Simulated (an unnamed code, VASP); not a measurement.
Rb4O in VASP and in the unnamed code

```xyz
5
Lattice="-4.3429 4.3429 4.3429 4.3429 -4.3429 4.3429 4.3429 4.3429 -4.3429" Properties=species:S:1:pos:R:3 pbc="T T T"
Rb    2.8734   -2.8734    2.8734
Rb    1.4695    1.4695    1.4695
Rb    2.8734    2.8734   -2.8734
Rb   -2.8734    2.8734    2.8734
O     0.0000    0.0000    0.0000
```

Change from the starting cell: species swapped into the GeF4 type (I-43m, No. 217).

Alike in both runs: functional PBE; k mesh 4 × 4 × 4; occupations gaussian, width 0.1 eV; no spin polarisation.

The unnamed code relaxed the structure, and its values are those at the end. VASP's run is a single point on that final structure, the one shown.

```csv
,VASP,unnamed code
version,VASP 6.6.1,unnamed code
potentials or method,"VASP PAW PBE potentials, release 64 (Rb_sv, O)","scalar-relativistic, plane waves, PAW"
plane-wave cutoff (eV),520,420
valence electrons in the cell,42,42
```

The unnamed code gave:

- gap on the k mesh at the Fermi level (eV): none
- pressure (GPa): 0.2
- rms of the force components (eV/Å): 0.018

Q: Estimate VASP's values.

A: gap on the k mesh at the Fermi level (eV): none; pressure (GPa): 0.2; rms of the force components (eV/Å): 0.032.

A gap of «none» marks a metal or a gap that the smearing closes.

Time and hardware:

- unnamed code: 63 s of wall time on 1 thread of an Arm Neoverse N1, started by `dft run input.yaml --threads 1 --pin off --max-ram 2560MiB --backend cpu --events-out ev --progress --plain --runs-dir out`.

Each run was timed once on a shared host, so it is rough. The unnamed code's time covers its whole relaxation, of 7 steps. The unnamed code was a development build.
